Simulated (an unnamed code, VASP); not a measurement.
# One calculation of Ca2B3, two programs

File INCAR:

```
PREC = Accurate
ENCUT = 520
EDIFF = 1E-6
ISMEAR = 0
SIGMA = 0.1
LREAL = False
LASPH = True
NELM = 80
ALGO = Normal
ISIF = 2
LWAVE = False
LCHARG = False
GGA = PE
NBANDS = 22
```

KPOINTS

```
Automatic mesh
0
Gamma
  6 6 6
```

POSCAR

```
Ca2B3
1.0
    1.6857955226      0.9732944987      7.8145173763
   -1.6857955226      0.9732944987      7.8145173763
    0.0000000000     -1.9465889975      7.8145173763
Ca B
2 3
Direct
    0.4000000000      0.4000000000      0.4000000000
    0.6000000000      0.6000000000      0.6000000000
    0.0000000000      0.0000000000      0.0000000000
    0.2095000000      0.2095000000      0.2095000000
    0.7905000000      0.7905000000      0.7905000000
```

Input for the unnamed code:

```yaml
crystal:
  lattice:
    - [1.6857955226, 0.9732944987, 7.8145173763]
    - [-1.6857955226, 0.9732944987, 7.8145173763]
    - [0.0, -1.9465889975, 7.8145173763]
  atoms:
    - { symbol: Ca, position: [0.4, 0.4, 0.4] }
    - { symbol: Ca, position: [0.6, 0.6, 0.6] }
    - { symbol: B, position: [0.0, 0.0, 0.0] }
    - { symbol: B, position: [0.2095, 0.2095, 0.2095] }
    - { symbol: B, position: [0.7905, 0.7905, 0.7905] }
basis:
  ecutwfc: 420
kpoints:
  mp_grid: { grid: [6, 6, 6] }
hamiltonian:
  xc: pbe
scf:
  occupations: { method: gaussian, width: 0.1 }
  lower_state_search: "off"
output:
  forces: true
  stress: true
  eigenvalues: true
```

Alike in both runs: task single point; functional PBE; k mesh 6 × 6 × 6; occupations gaussian, width 0.1 eV; no spin polarisation.

|  | VASP | unnamed code |
| --- | --- | --- |
| version | VASP 6.6.1 | unnamed code |
| potentials or method | VASP PAW PBE potentials, release 64 (Ca_sv, B) | scalar-relativistic, plane waves, PAW |
| plane-wave cutoff (eV) | 520 | 420 |
| valence electrons in the cell | 29 | 29 |

|  | VASP | unnamed code | unnamed code less VASP |
| --- | --- | --- | --- |
| gap on the k mesh at the Fermi level (eV) | none | none | - |
| pressure (GPa) | 19.4 | 19.1 | -0.28 |
| traceless stress, the component that is largest in VASP (GPa) | -3.69 | -3.66 | +0.027 |
| rms of the force components (eV/Å) | 1.736 | 1.727 | -0.0094 |

Atom by atom the forces differ by 0.009 eV/Å (rms over components). A gap of «none» marks a metal or a gap that the smearing closes.

The k mesh is coarse, so the values compare programs but aren't converged.

Run times:

- unnamed code: 3 s of wall time on 1 thread of an Arm Neoverse V1, started by `dft run input.yaml --threads 1 --pin off --max-ram 2560MiB --backend cpu --events-out ev --progress --plain --runs-dir out`.

Each time is that of a single run on a shared host, so it is rough. A run may also have computed things that aren't shown. The unnamed code was a development build. These times show the scale of the cost.
